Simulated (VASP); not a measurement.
# AlIn2B2As (I4/mmm) in VASP: single point with PBE

Aim: the single point of AlIn2B2As with PBE.

All numbers are computed with VASP 6.6.1; they aren't measurements. Logs are shortened: lines on timing, memory, paths and dates and some standing lists are left out, and cuts for length are marked.

### 1 The cell of the first run

It takes space group I4/mmm (No. 139, tetragonal). The conventional cell has a = 5.800 Å, b = 5.800 Å, c = 8.674 Å, α = 90.00°, β = 90.00°, γ = 90.00°. Within 3.8 Å of Al (site symmetry 4/mmm) lie 4 In at 2.90 Å and 8 B at 3.62 Å. Within 2.9 Å of In (site symmetry mmm) lie 2 B at 2.17 Å and 2 Al at 2.90 Å and 2 As at 2.90 Å. B (site symmetry -4m2) has 2 In at 2.17 Å within 2.9 Å. As (site symmetry 4/mmm) has 4 In at 2.90 Å and 8 B at 3.62 Å within 3.8 Å.

The cell was generated, and may not be a known phase.

### 2 Single point, PBE

INCAR reads:

```
SYSTEM = AlIn2B2As
  PREC = Accurate
  ENCUT = 500
  EDIFF = 1E-6
  ISMEAR = 0
  SIGMA = 0.2
  LREAL = .FALSE.
  LASPH = .TRUE.
  NELM = 120
  ALGO = Normal
  ISIF = 2
  LWAVE = .FALSE.
  LCHARG = .FALSE.
  GGA = PE
  NBANDS = 29
  GGA_COMPAT = .FALSE.
```

KPOINTS reads:

```
regular mesh
0
G
  4 4 4
  0 0 0
```

POSCAR reads:

```
AlIn2B2As
1.0
   -2.8998019030      2.8998019030      4.3367543495
    2.8998019030     -2.8998019030      4.3367543495
    2.8998019030      2.8998019030     -4.3367543495
Al In B As
1 2 2 1
Direct
    0.5000000000      0.5000000000      0.0000000000
    0.5000000000      0.0000000000      0.5000000000
    0.0000000000      0.5000000000      0.5000000000
    0.7500000000      0.2500000000      0.5000000000
    0.2500000000      0.7500000000      0.5000000000
    0.0000000000      0.0000000000      0.0000000000
```

Potentials or basis: VASP PAW PBE potentials, release 64 (Al, In_d, B, As).

Launch:

```
> cat potpaw_PBE.64/Al/POTCAR potpaw_PBE.64/In_d/POTCAR potpaw_PBE.64/B/POTCAR potpaw_PBE.64/As/POTCAR > POTCAR
> mpirun -np 1 vasp_std > vasp.out
```

OUTCAR:

```text
SYSTEM = AlIn2B2As
   PREC = Accurate
   ENCUT = 500
   EDIFF = 1E-6
   ISMEAR = 0
   LREAL = .FALSE.
   LASPH = .TRUE.
   NELM = 120
   ISIF = 2
   GGA = PE

 ion  position               nearest neighbor table
   1  0.500  0.500  0.000-   2 2.90   3 2.90   2 2.90   3 2.90
   2  0.500  0.000  0.500-   4 2.17   5 2.17   1 2.90   6 2.90   1 2.90   6 2.90
   3  0.000  0.500  0.500-   4 2.17   5 2.17   1 2.90   6 2.90   6 2.90   1 2.90
   4  0.750  0.250  0.500-   2 2.17   3 2.17
   5  0.250  0.750  0.500-   2 2.17   3 2.17
   6  0.000  0.000  0.000-   2 2.90   3 2.90   3 2.90   2 2.90

  LATTYP: Found a body centered tetragonal cell.
 ALAT       =     5.7996038060
 C/A-ratio  =     1.4955346933

  Lattice vectors:

 A1 = (  -2.8998019030,   2.8998019030,   4.3367543495)
 A2 = (   2.8998019030,  -2.8998019030,   4.3367543495)
 A3 = (   2.8998019030,   2.8998019030,  -4.3367543495)

Analysis of symmetry for initial positions (statically):
=====================================================================
 Subroutine PRICEL returns:
 Original cell was already a primitive cell.

 Routine SETGRP: Setting up the symmetry group for a
 body centered tetragonal supercell.

 Subroutine GETGRP returns: Found 16 space group operations
 (whereof 16 operations were pure point group operations)
 out of a pool of 16 trial point group operations.

The static configuration has the point symmetry D_4h.

Analysis of symmetry for dynamics (positions and initial velocities):
=====================================================================
 Subroutine PRICEL returns:
 Original cell was already a primitive cell.

 Routine SETGRP: Setting up the symmetry group for a
 body centered tetragonal supercell.

 Subroutine GETGRP returns: Found 16 space group operations
 (whereof 16 operations were pure point group operations)
 out of a pool of 16 trial point group operations.

The dynamic configuration has the point symmetry D_4h.

 Subroutine INISYM returns: Found 16 space group operations
 (whereof 16 operations are pure point group operations),
 and found     1 'primitive' translations

----------------------------------------------------------------------------------------

                                     Primitive cell

  volume of cell :     145.8685

  direct lattice vectors                    reciprocal lattice vectors
    -2.899801903  2.899801903  4.336754349     0.000000000  0.172425571  0.115293595
     2.899801903 -2.899801903  4.336754349     0.172425571  0.000000000  0.115293595
     2.899801903  2.899801903 -4.336754349     0.172425571  0.172425571  0.000000000

  length of vectors
     5.968679958  5.968679958  5.968679958     0.207420324  0.207420324  0.243846582

  position of ions in fractional coordinates (direct lattice)
     0.500000000  0.500000000  0.000000000
     0.500000000  0.000000000  0.500000000
     0.000000000  0.500000000  0.500000000
     0.750000000  0.250000000  0.500000000
     0.250000000  0.750000000  0.500000000
     0.000000000  0.000000000  0.000000000

  ion indices of the primitive-cell ions
   primitive index   ion index
                 1           1
                 2           2
                 3           3
                 4           4
                 5           5
                 6           6

----------------------------------------------------------------------------------------

 KPOINTS: regular mesh

Automatic generation of k-mesh.
 Grid dimensions read from file:
 generate k-points for:    4    4    4

 Generating k-lattice:

  Cartesian coordinates                     Fractional coordinates (reciprocal lattice)
     0.000000000  0.043106393  0.028823399     0.250000000 -0.000000000  0.000000000
     0.043106393  0.000000000  0.028823399    -0.000000000  0.250000000  0.000000000
     0.043106393  0.043106393  0.000000000     0.000000000  0.000000000  0.250000000

  Length of vectors
     0.051855081  0.051855081  0.060961645

  Shift w.r.t. Gamma in fractional coordinates (k-lattice)
     0.000000000  0.000000000  0.000000000

 Subroutine IBZKPT returns following result:
 ===========================================

 Found     13 irreducible k-points:

 Following reciprocal coordinates:
            Coordinates               Weight
  0.000000  0.000000  0.000000      1.000000
  0.250000  0.000000  0.000000      8.000000
  0.500000  0.000000  0.000000      4.000000
  0.250000  0.250000  0.000000      8.000000
  0.500000  0.250000  0.000000     16.000000
 -0.250000  0.250000  0.000000      4.000000
  0.500000  0.500000  0.000000      2.000000
  0.250000  0.250000  0.250000      2.000000
 -0.250000  0.250000  0.250000      4.000000
  0.500000  0.500000  0.250000      4.000000
 -0.250000  0.500000  0.250000      8.000000
 -0.250000 -0.250000  0.250000      2.000000
  0.500000  0.500000  0.500000      1.000000
   k-points           NKPTS =     13   k-points in BZ     NKDIM =     13   number of bands    NBANDS=     29
   number of dos      NEDOS =    301   number of ions     NIONS =      6
   total plane-waves  NPLWV = 110592
   dimension x,y,z NGX =    48 NGY =   48 NGZ =   48
   dimension x,y,z NGXF=    96 NGYF=   96 NGZF=   96
   ions per type =               1   2   2   1
   NGX,Y,Z   is equivalent  to a cutoff of  13.37, 13.37, 13.37 a.u.
   NGXF,Y,Z  is equivalent  to a cutoff of  26.74, 26.74, 26.74 a.u.
 SYSTEM =  AlIn2B2As
   PREC   = accura    normal or accurate (medium, high low for compatibility)
   ISTART =      0    job   : 0-new  1-cont  2-samecut
   ICHARG =      2    charge: 1-file 2-atom 10-const
   ISPIN  =      1    spin polarized calculation?
   LNONCOLLINEAR =      F non collinear calculations
   LSORBIT =      F    spin-orbit coupling
   LASPH  =      T    aspherical Exc in radial PAW
   ENCUT  =  500.0 eV  36.75 Ry    6.06 a.u.  10.88 10.88 10.88*2*pi/ulx,y,z
   NELM   =    120;   NELMIN=  2; NELMDL= -5     # of ELM steps
   EDIFF  = 0.1E-05   stopping-criterion for ELM
   LREAL  =      F    real-space projection
   EDIFFG = 0.1E-04   stopping-criterion for IOM
   NSW    =      0    number of steps for IOM
   IBRION =     -1    ionic relax: 0-MD 1-quasi-New 2-CG
   NFREE  =      0    steps in history (QN), initial steepest desc. (CG)
   ISIF   =      2    stress and relaxation
   ISYM   =      2    0-nonsym 1-usesym 2-fastsym
   POTIM  = 0.5000    time-step for ionic-motion
   TEBEG  =    0.0;   TEEND  =   0.0 temperature during run
   PSTRESS=    0.0 pullay stress
   NELECT =      40.0000    total number of electrons
   NUPDOWN=      -1.0000    fix difference up-down
   EMIN   =  10.00;   EMAX   =-10.00  energy-range for DOS
   EFERMI =   0.00;   METHOD = LEGACY
   ISMEAR =     0;   SIGMA  =   0.20  broadening in eV -4-tet -1-fermi 0-gaus
   EFERMI_NEDOS =   21; number of points for ismear=-14 and -15
   IALGO  =     38    algorithm
   IMIX   =      4    mixing-type and parameters
     AMIX     =   0.40;   BMIX     =  1.00
     AMIX_MAG =   1.60;   BMIX_MAG =  1.00
  volume/ion in A,a.u.               =      24.31       164.06
  Fermi-wavevector in a.u.,A,eV,Ry     =   1.063590  2.009894 15.391239  1.131224
  Thomas-Fermi vector in A             =   2.199080
   LORBIT       =      0    0 simple, 1 ext, 2 COOP (PROOUT), +10 PAW based schemes
   GGA     = PE    functional components
   LHFCALC =     F    Hartree Fock is set to
   AEXX    =    0.0000 exact exchange contribution
   IVDW    =     0    specifies the selected vdW correction
   LEPSILON=     F    determine dielectric tensor
   LRPA    =     F    only Hartree local field effects (RPA)
 non-spin polarized calculation
 Gauss-broadening in eV      SIGMA  =   0.20
  energy-cutoff  :      500.00
  volume of cell :      145.87
 maximum number of plane-waves:      3722
 NGX is ok and might be reduce to    48

 number of electron      40.0000002 magnetization

 Free energy of the ion-electron system (eV)
  ---------------------------------------------------
  ext. energy  EPLUGINS =         0.00000000
  ---------------------------------------------------
  free energy    TOTEN  =       -18.24014396 eV

  energy without entropy =      -18.15572001  energy(sigma->0) =      -18.19793199

 E-fermi :   3.6581     XC(G=0):  -8.9296

 val. band max:        3.6220812540   @ k =   0.2500   0.0000   0.0000
 cond. band min:       3.7554697381   @ k =   0.5000   0.5000   0.0000
 fundamental gap:      0.1333884841
 Fermi energy:         3.6580979995

 k-point     1 :       0.0000    0.0000    0.0000
  band No.  band energies     occupation
      1     -11.1270      2.00000
      2     -11.0219      2.00000
      3     -10.8893      2.00000
      4     -10.7643      2.00000
      5     -10.7637      2.00000
      6     -10.7296      2.00000
[... 21 lines left out ...]
     28       7.9017      0.00000
     29      10.3983      0.00000

 k-point     2 :       0.2500    0.0000    0.0000
  band No.  band energies     occupation
      1     -11.1109      2.00000
      2     -11.0365      2.00000
      3     -10.8656      2.00000
      4     -10.7754      2.00000
      5     -10.7517      2.00000
      6     -10.7228      2.00000
[... 21 lines left out ...]
     28       8.9464      0.00000
     29       9.2334      0.00000

 k-point     3 :       0.5000    0.0000    0.0000
  band No.  band energies     occupation
      1     -11.0747      2.00000
      2     -11.0712      2.00000
      3     -10.8241      2.00000
      4     -10.8047      2.00000
      5     -10.7206      2.00000
      6     -10.7194      2.00000
[... 21 lines left out ...]
     28       8.6638      0.00000
     29       9.3737      0.00000

 k-point     4 :       0.2500    0.2500    0.0000
  band No.  band energies     occupation
      1     -11.0839      2.00000
      2     -11.0628      2.00000
      3     -10.8466      2.00000
      4     -10.7815      2.00000
      5     -10.7423      2.00000
      6     -10.7171      2.00000
[... 21 lines left out ...]
     28       7.8293      0.00000
     29       9.6682      0.00000

 k-point     5 :       0.5000    0.2500    0.0000
  band No.  band energies     occupation
      1     -11.0945      2.00000
      2     -11.0496      2.00000
      3     -10.8120      2.00000
      4     -10.8021      2.00000
      5     -10.7260      2.00000
      6     -10.7209      2.00000
[... 21 lines left out ...]
     28       8.1150      0.00000
     29       8.7264      0.00000

 k-point     6 :      -0.2500    0.2500    0.0000
  band No.  band energies     occupation
      1     -11.1144      2.00000
      2     -11.0302      2.00000
      3     -10.8452      2.00000
      4     -10.7821      2.00000
      5     -10.7432      2.00000
      6     -10.7323      2.00000
[... 21 lines left out ...]
     28       9.5084      0.00000
     29       9.5247      0.00000

 k-point     7 :       0.5000    0.5000    0.0000
  band No.  band energies     occupation
      1     -11.1030      2.00000
      2     -11.0394      2.00000
      3     -10.8002      2.00000
      4     -10.7988      2.00000
      5     -10.7349      2.00000
      6     -10.7216      2.00000
[... 21 lines left out ...]
     28       7.3129      0.00000
     29       8.2702      0.00000

 k-point     8 :       0.2500    0.2500    0.2500
  band No.  band energies     occupation
      1     -11.0713      2.00000
      2     -11.0713      2.00000
      3     -10.7996      2.00000
      4     -10.7996      2.00000
      5     -10.7218      2.00000
      6     -10.7205      2.00000
[... 21 lines left out ...]
     28       8.4702      0.00000
     29       8.5253      0.00000

 k-point     9 :      -0.2500    0.2500    0.2500
  band No.  band energies     occupation
      1     -11.1044      2.00000
      2     -11.0412      2.00000
      3     -10.8242      2.00000
      4     -10.8047      2.00000
      5     -10.7212      2.00000
      6     -10.7208      2.00000
[... 21 lines left out ...]
     28       8.3031      0.00000
     29       9.1032      0.00000

 k-point    10 :       0.5000    0.5000    0.2500
  band No.  band energies     occupation
      1     -11.0950      2.00000
      2     -11.0534      2.00000
      3     -10.8478      2.00000
      4     -10.7809      2.00000
      5     -10.7413      2.00000
      6     -10.7227      2.00000
[... 21 lines left out ...]
     28       8.6451      0.00000
     29       9.3184      0.00000

 k-point    11 :      -0.2500    0.5000    0.2500
  band No.  band energies     occupation
      1     -11.0826      2.00000
      2     -11.0688      2.00000
      3     -10.8675      2.00000
      4     -10.7746      2.00000
      5     -10.7505      2.00000
      6     -10.7106      2.00000
[... 21 lines left out ...]
     28       8.8629      0.00000
     29       9.5082      0.00000

 k-point    12 :      -0.2500   -0.2500    0.2500
  band No.  band energies     occupation
      1     -11.0983      2.00000
      2     -11.0550      2.00000
      3     -10.8907      2.00000
      4     -10.7635      2.00000
      5     -10.7633      2.00000
      6     -10.7140      2.00000
[... 21 lines left out ...]
     28       7.8348      0.00000
     29       8.2547      0.00000

 k-point    13 :       0.5000    0.5000    0.5000
  band No.  band energies     occupation
      1     -11.0875      2.00000
      2     -11.0699      2.00000
      3     -10.8920      2.00000
      4     -10.7629      2.00000
      5     -10.7627      2.00000
      6     -10.7109      2.00000
[... 21 lines left out ...]
     28       8.8138      0.00000
     29       9.9368      0.00000

------------------------ aborting loop because EDIFF is reached ----------------------------------------

  FORCE on cell =-STRESS in cart. coord.  units (eV):
  Direction    XX          YY          ZZ          XY          YZ          ZX
  --------------------------------------------------------------------------------------
  -------------------------------------------------------------------------------------
  Total       -0.3099736     -0.3099736     -0.7016120      0.0000000     -0.0000000      0.0000000
  in kB       -3.4046610     -3.4046610     -7.7063036      0.0000000     -0.0000000      0.0000000
  external PRESSURE =      -4.8385418 kB  Pullay stress =       0.0000000 kB

 VOLUME and BASIS-vectors are now :
 -----------------------------------------------------------------------------
  energy-cutoff  :      500.00
  volume of cell :      145.87
      direct lattice vectors                 reciprocal lattice vectors
    -2.899801903  2.899801903  4.336754349     0.000000000  0.172425571  0.115293595
     2.899801903 -2.899801903  4.336754349     0.172425571  0.000000000  0.115293595
     2.899801903  2.899801903 -4.336754349     0.172425571  0.172425571  0.000000000

 POSITION                                       TOTAL-FORCE (eV/Angst)
 -----------------------------------------------------------------------------------
      0.00000      0.00000      4.33675        -0.000000      0.000000     -0.000000
      0.00000      2.89980      0.00000        -0.000000      0.000000     -0.000000
      2.89980      0.00000      0.00000        -0.000000      0.000000     -0.000000
      0.00000      2.89980      2.16838        -0.000000      0.000000     -0.000000
      2.89980      0.00000      2.16838         0.000000     -0.000000      0.000000
      0.00000      0.00000      0.00000        -0.000000      0.000000     -0.000000
 -----------------------------------------------------------------------------------
    total drift:                               -0.000000     -0.000000      0.000000

  FREE ENERGIE OF THE ION-ELECTRON SYSTEM (eV)
  ---------------------------------------------------
  free  energy   TOTEN  =       -18.2401439590 eV

  energy  without entropy=      -18.1557200143  energy(sigma->0) =      -18.19793199
```

Wall time 59 s (1 thread of Intel Xeon 8481C, shared host); peak memory 0.35 GiB.

Results:

| Quantity | Value |
| --- | --- |
| Free energy | -18.2401 eV |
| Pressure | -0.5 GPa |
| Band gap on the k mesh | zero (bands 20 and 21 overlap by 0.75 eV) |

Levels at points of the mesh, in eV from the Fermi level:
```csv
k point,band 18,band 19,band 20,band 21,band 22,band 23
"(0.00, 0.00, 0.00)",-2.55,-1.12,-1.12,-0.38,-0.17,-0.17
"(0.50, 0.00, 0.00)",-1.89,-0.58,-0.30,0.21,1.17,1.50
"(0.50, 0.50, 0.00)",-1.04,0.10,0.17,0.60,1.11,1.63
"(0.50, 0.50, 0.50)",-1.13,-0.29,-0.29,-0.17,1.33,1.33
```

Caveat: semilocal functionals underestimate gaps, and a narrow one can read as zero; spin-orbit coupling is left out, which moves the levels of the heavy elements.

The gap in the log of VASP goes by the Fermi energy; the results here count the filled bands.